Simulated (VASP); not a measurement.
# B (Pm-3m) in VASP: single point with PBE

Aim: the single point of B with PBE.

Everything below comes from runs of VASP 6.6.1. Logs are shortened: lines on timing, memory, paths and dates and some standing lists are left out, and cuts for length are marked.

### Step 1. The cell of the first run

Symmetry: Pm-3m, No. 221, cubic system. Conventional cell: a = 3.377 Å, b = 3.377 Å, c = 3.377 Å, α = 90.00°, β = 90.00°, γ = 90.00°. B (site symmetry m-3m) has 20 B at 2.39 to 2.92 Å within 3.2 Å. B (site symmetry m-3m) has 6 B at 1.69 Å within 2.2 Å. Within 2.2 Å of B (site symmetry 4/mmm) lie 2 B at 1.69 Å.

This isn't the form of B at room conditions, which is rhombohedral.

### Step 2. Single point, PBE

POSCAR reads:

```
B
1.0
    3.3769234504      0.0000000000      0.0000000000
    0.0000000000      3.3769234504      0.0000000000
    0.0000000000      0.0000000000      3.3769234504
B
5
Direct
    0.5000000000      0.5000000000      0.5000000000
    0.0000000000      0.0000000000      0.0000000000
    0.5000000000      0.0000000000      0.0000000000
    0.0000000000      0.5000000000      0.0000000000
    0.0000000000      0.0000000000      0.5000000000
```

INCAR.step1 reads:

```
PREC = Accurate
ENCUT = 420
EDIFF = 1E-6
ISMEAR = 0
SIGMA = 0.1
LREAL = F
LASPH = T
NELM = 120
ALGO = Normal
ISIF = 2
LWAVE = F
LCHARG = T
GGA = PE
NBANDS = 16
GGA_COMPAT = F
NEDOS = 2001
LORBIT = 11
```

KPOINTS.step1 reads:

```
Automatic mesh
0
Gamma
  12 12 12
```

INCAR.step2 reads:

```
PREC = Accurate
ENCUT = 420
EDIFF = 1E-6
ISMEAR = -5
SIGMA = 0.1
LREAL = F
LASPH = T
NELM = 120
ALGO = Normal
ISIF = 2
LWAVE = F
LCHARG = F
GGA = PE
LORBIT = 10
NEDOS = 1001
ICHARG = 11
GGA_COMPAT = F
```

KPOINTS.step2 reads:

```
Automatic mesh
0
Gamma
  18 18 18
```

Potentials or basis: VASP PAW PBE potentials, release 64 (B).

Started as:

```sh
> cat potpaw_PBE.64/B/POTCAR > POTCAR
> cp INCAR.step1 INCAR
> cp KPOINTS.step1 KPOINTS
> mpirun -np 1 vasp_std > vasp.out
> cp INCAR.step2 INCAR
> cp KPOINTS.step2 KPOINTS
> mpirun -np 1 vasp_std > vasp.out
```

OUTCAR:

```text
PREC = Accurate
   ENCUT = 420
   EDIFF = 1E-6
   ISMEAR = -5
   LREAL = F
   LASPH = T
   NELM = 120
   ISIF = 2
   GGA = PE
   LORBIT = 10
   ICHARG = 11

 ion  position               nearest neighbor table
   1  0.500  0.500  0.500-
   2  0.000  0.000  0.000-   3 1.69   4 1.69   5 1.69   5 1.69   4 1.69   3 1.69
   3  0.500  0.000  0.000-   2 1.69   2 1.69
   4  0.000  0.500  0.000-   2 1.69   2 1.69
   5  0.000  0.000  0.500-   2 1.69   2 1.69

  LATTYP: Found a simple cubic cell.
 ALAT       =     3.3769234504

  Lattice vectors:

 A1 = (   3.3769234504,   0.0000000000,   0.0000000000)
 A2 = (   0.0000000000,   3.3769234504,   0.0000000000)
 A3 = (   0.0000000000,   0.0000000000,   3.3769234504)

Analysis of symmetry for initial positions (statically):
=====================================================================
 Subroutine PRICEL returns:
 Original cell was already a primitive cell.

 Routine SETGRP: Setting up the symmetry group for a
 simple cubic supercell.

 Subroutine GETGRP returns: Found 48 space group operations
 (whereof 48 operations were pure point group operations)
 out of a pool of 48 trial point group operations.

The static configuration has the point symmetry O_h .

Analysis of symmetry for dynamics (positions and initial velocities):
=====================================================================
 Subroutine PRICEL returns:
 Original cell was already a primitive cell.

 Routine SETGRP: Setting up the symmetry group for a
 simple cubic supercell.

 Subroutine GETGRP returns: Found 48 space group operations
 (whereof 48 operations were pure point group operations)
 out of a pool of 48 trial point group operations.

The dynamic configuration has the point symmetry O_h .

 Subroutine INISYM returns: Found 48 space group operations
 (whereof 48 operations are pure point group operations),
 and found     1 'primitive' translations

----------------------------------------------------------------------------------------

                                     Primitive cell

  volume of cell :      38.5091

  direct lattice vectors                    reciprocal lattice vectors
     3.376923450  0.000000000  0.000000000     0.296127530  0.000000000  0.000000000
     0.000000000  3.376923450  0.000000000     0.000000000  0.296127530  0.000000000
     0.000000000  0.000000000  3.376923450     0.000000000  0.000000000  0.296127530

  length of vectors
     3.376923450  3.376923450  3.376923450     0.296127530  0.296127530  0.296127530

  position of ions in fractional coordinates (direct lattice)
     0.500000000  0.500000000  0.500000000
     0.000000000  0.000000000  0.000000000
     0.500000000  0.000000000  0.000000000
     0.000000000  0.500000000  0.000000000
     0.000000000  0.000000000  0.500000000

  ion indices of the primitive-cell ions
   primitive index   ion index
                 1           1
                 2           2
                 3           3
                 4           4
                 5           5

----------------------------------------------------------------------------------------

 KPOINTS: Automatic mesh

Automatic generation of k-mesh.
 Grid dimensions read from file:
 generate k-points for:   18   18   18

 Generating k-lattice:

  Cartesian coordinates                     Fractional coordinates (reciprocal lattice)
     0.016451529  0.000000000  0.000000000     0.055555556  0.000000000  0.000000000
     0.000000000  0.016451529  0.000000000     0.000000000  0.055555556  0.000000000
     0.000000000  0.000000000  0.016451529     0.000000000  0.000000000  0.055555556

  Length of vectors
     0.016451529  0.016451529  0.016451529

  Shift w.r.t. Gamma in fractional coordinates (k-lattice)
     0.000000000  0.000000000  0.000000000

 TETIRR: Found   2900 inequivalent tetrahedra from    34992

 Subroutine IBZKPT returns following result:
 ===========================================

 Found    220 irreducible k-points:

 Following reciprocal coordinates:
            Coordinates               Weight
  0.000000  0.000000  0.000000      1.000000
  0.055556  0.000000  0.000000      6.000000
  0.111111  0.000000  0.000000      6.000000
  0.166667  0.000000  0.000000      6.000000
  0.222222  0.000000  0.000000      6.000000
  0.277778  0.000000  0.000000      6.000000
[... 16 lines left out ...]
  0.277778  0.111111  0.000000     24.000000
  0.333333  0.111111  0.000000     24.000000
 [... further k-points ...]
   k-points           NKPTS =    220   k-points in BZ     NKDIM =    220   number of bands    NBANDS=     11
   number of dos      NEDOS =   1001   number of ions     NIONS =      5
   total plane-waves  NPLWV =  13824
   dimension x,y,z NGX =    24 NGY =   24 NGZ =   24
   dimension x,y,z NGXF=    48 NGYF=   48 NGZF=   48
   ions per type =               5
   NGX,Y,Z   is equivalent  to a cutoff of  11.82, 11.82, 11.82 a.u.
   NGXF,Y,Z  is equivalent  to a cutoff of  23.63, 23.63, 23.63 a.u.
 SYSTEM =  unknown system
   PREC   = accura    normal or accurate (medium, high low for compatibility)
   ISTART =      0    job   : 0-new  1-cont  2-samecut
   ICHARG =     11    charge: 1-file 2-atom 10-const
   ISPIN  =      1    spin polarized calculation?
   LNONCOLLINEAR =      F non collinear calculations
   LSORBIT =      F    spin-orbit coupling
   LASPH  =      T    aspherical Exc in radial PAW
   ENCUT  =  420.0 eV  30.87 Ry    5.56 a.u.   5.64  5.64  5.64*2*pi/ulx,y,z
   NELM   =    120;   NELMIN=  2; NELMDL=  0     # of ELM steps
   EDIFF  = 0.1E-05   stopping-criterion for ELM
   LREAL  =      F    real-space projection
   EDIFFG = 0.1E-04   stopping-criterion for IOM
   NSW    =      0    number of steps for IOM
   IBRION =     -1    ionic relax: 0-MD 1-quasi-New 2-CG
   NFREE  =      0    steps in history (QN), initial steepest desc. (CG)
   ISIF   =      2    stress and relaxation
   ISYM   =      2    0-nonsym 1-usesym 2-fastsym
   POTIM  = 0.5000    time-step for ionic-motion
   TEBEG  =    0.0;   TEEND  =   0.0 temperature during run
   PSTRESS=    0.0 pullay stress
   NELECT =      15.0000    total number of electrons
   NUPDOWN=      -1.0000    fix difference up-down
   EMIN   =  10.00;   EMAX   =-10.00  energy-range for DOS
   EFERMI =   0.00;   METHOD = LEGACY
   ISMEAR =    -5;   SIGMA  =   0.10  broadening in eV -4-tet -1-fermi 0-gaus
   EFERMI_NEDOS =   21; number of points for ismear=-14 and -15
   IALGO  =     38    algorithm
   IMIX   =      4    mixing-type and parameters
     AMIX     =   0.40;   BMIX     =  1.00
     AMIX_MAG =   1.60;   BMIX_MAG =  1.00
  volume/ion in A,a.u.               =       7.70        51.97
  Fermi-wavevector in a.u.,A,eV,Ry     =   1.195595  2.259347 19.448808  1.429447
  Thomas-Fermi vector in A             =   2.331556
   LORBIT       =     10    0 simple, 1 ext, 2 COOP (PROOUT), +10 PAW based schemes
   GGA     = PE    functional components
   LHFCALC =     F    Hartree Fock is set to
   AEXX    =    0.0000 exact exchange contribution
   IVDW    =     0    specifies the selected vdW correction
   LEPSILON=     F    determine dielectric tensor
   LRPA    =     F    only Hartree local field effects (RPA)
 non-spin polarized calculation
 Fermi weights with tetrahedron method with Bloechl corrections
  energy-cutoff  :      420.00
  volume of cell :       38.51
 maximum number of plane-waves:       772
 NGX is ok and might be reduce to    24

 number of electron      15.0000001 magnetization

 Free energy of the ion-electron system (eV)
  ---------------------------------------------------
  ext. energy  EPLUGINS =         0.00000000
  ---------------------------------------------------
  free energy    TOTEN  =       -24.12394577 eV

  energy without entropy =      -24.12394577  energy(sigma->0) =      -24.12394577

 E-fermi :   6.8264     XC(G=0): -11.7509

 val. band max:        6.8992915169   @ k =   0.2222   0.2222   0.0000
 cond. band min:       6.6634148077   @ k =   0.3333   0.3333   0.0556
 fundamental gap:     -0.2358767092
 Fermi energy:         6.8264364070

 k-point     1 :       0.0000    0.0000    0.0000
  band No.  band energies     occupation
      1      -9.1930      2.00000
      2      -0.7514      2.00000
      3      -0.7514      2.00000
      4      -0.7514      2.00000
      5       2.8701      2.00000
      6       4.5188      2.00000
      7       4.5188      2.00000
      8       7.9615      0.00000
      9       7.9615      0.00000
     10       7.9615      0.00000
     11      10.6565      0.00000

 k-point     2 :       0.0556    0.0000    0.0000
  band No.  band energies     occupation
      1      -9.1626      2.00000
      2      -0.9704      2.00000
      3      -0.7233      2.00000
      4      -0.7233      2.00000
      5       2.9764      2.00000
      6       4.5444      2.00000
      7       4.6722      2.00000
      8       7.9073      0.00000
      9       7.9073      0.00000
     10       7.9405      0.00000
     11      10.5719      0.00000

 k-point     3 :       0.1111    0.0000    0.0000
  band No.  band energies     occupation
      1      -9.0715      2.00000
      2      -1.5148      2.00000
      3      -0.6402      2.00000
      4      -0.6402      2.00000
      5       3.1898      2.00000
      6       4.6207      2.00000
      7       5.1024      2.00000
      8       7.7272      0.00000
      9       7.7272      0.00000
     10       7.9046      0.00000
     11      10.3034      0.00000
[... 267 lines left out ...]
 k-point    23 :       0.2778    0.1111    0.0000
  band No.  band energies     occupation
      1      -8.3320      2.00000
      2      -3.5578      2.00000
      3      -0.8338      2.00000
      4      -0.0074      2.00000
      5       3.9613      2.00000
      6       4.9043      2.00000
      7       5.9399      2.00000
      8       6.4754      2.05152
      9       6.8476      0.42063
     10       9.0532      0.00000
     11       9.3810      0.00000

 k-point    24 :       0.3333    0.1111    0.0000
  band No.  band energies     occupation
      1      -8.0275      2.00000
      2      -4.2389      2.00000
      3      -0.5859      2.00000
      4       0.2174      2.00000
      5       3.8245      2.00000
      6       4.8490      2.00000
      7       5.9701      2.00000
      8       6.0570      2.00495
      9       6.6225      1.74397
     10       9.1547      0.00000
     11       9.8266      0.00000

 [... further k-points ...]
[... 5 lines left out ...]
  --------------------------------------------------------------------------------------
  -------------------------------------------------------------------------------------
  Total        0.1040532      0.1040532      0.1040532      0.0000000      0.0000000     -0.0000000
  in kB        4.3291488      4.3291488      4.3291488      0.0000000      0.0000000     -0.0000000
  external PRESSURE =       4.3291488 kB  Pullay stress =       0.0000000 kB

 VOLUME and BASIS-vectors are now :
 -----------------------------------------------------------------------------
  energy-cutoff  :      420.00
  volume of cell :       38.51
      direct lattice vectors                 reciprocal lattice vectors
     3.376923450  0.000000000  0.000000000     0.296127530  0.000000000  0.000000000
     0.000000000  3.376923450  0.000000000     0.000000000  0.296127530  0.000000000
     0.000000000  0.000000000  3.376923450     0.000000000  0.000000000  0.296127530

 POSITION                                       TOTAL-FORCE (eV/Angst)
 -----------------------------------------------------------------------------------
      1.68846      1.68846      1.68846         0.000000      0.000000      0.000000
      0.00000      0.00000      0.00000         0.000000      0.000000      0.000000
      1.68846      0.00000      0.00000         0.000000      0.000000      0.000000
      0.00000      1.68846      0.00000         0.000000      0.000000      0.000000
      0.00000      0.00000      1.68846         0.000000      0.000000      0.000000
 -----------------------------------------------------------------------------------
    total drift:                                0.000000      0.000000     -0.000000

  FREE ENERGIE OF THE ION-ELECTRON SYSTEM (eV)
  ---------------------------------------------------
  free  energy   TOTEN  =       -24.1239457707 eV

  energy  without entropy=      -24.1239457707  energy(sigma->0) =      -24.12394577

 total charge

# of ion       s       p       d       tot
------------------------------------------
    1        0.763   0.739   0.000   1.501
    2        0.756   1.563   0.000   2.319
    3        0.730   0.926   0.000   1.656
    4        0.730   0.926   0.000   1.656
    5        0.730   0.926   0.000   1.656
--------------------------------------------------
tot          3.707   5.080   0.000   8.787
```

Run time: 54 s. Hardware: 1 thread of Intel Xeon 8481C, shared host; peak memory 0.17 GiB.

What came out:

* Valence electrons inside the program's atomic spheres: B 1.50, 2.32, 1.66 (each value once)

Caveat: an odd number of electrons without spin polarisation forces a metal; a magnetic or distorted state may lie lower.
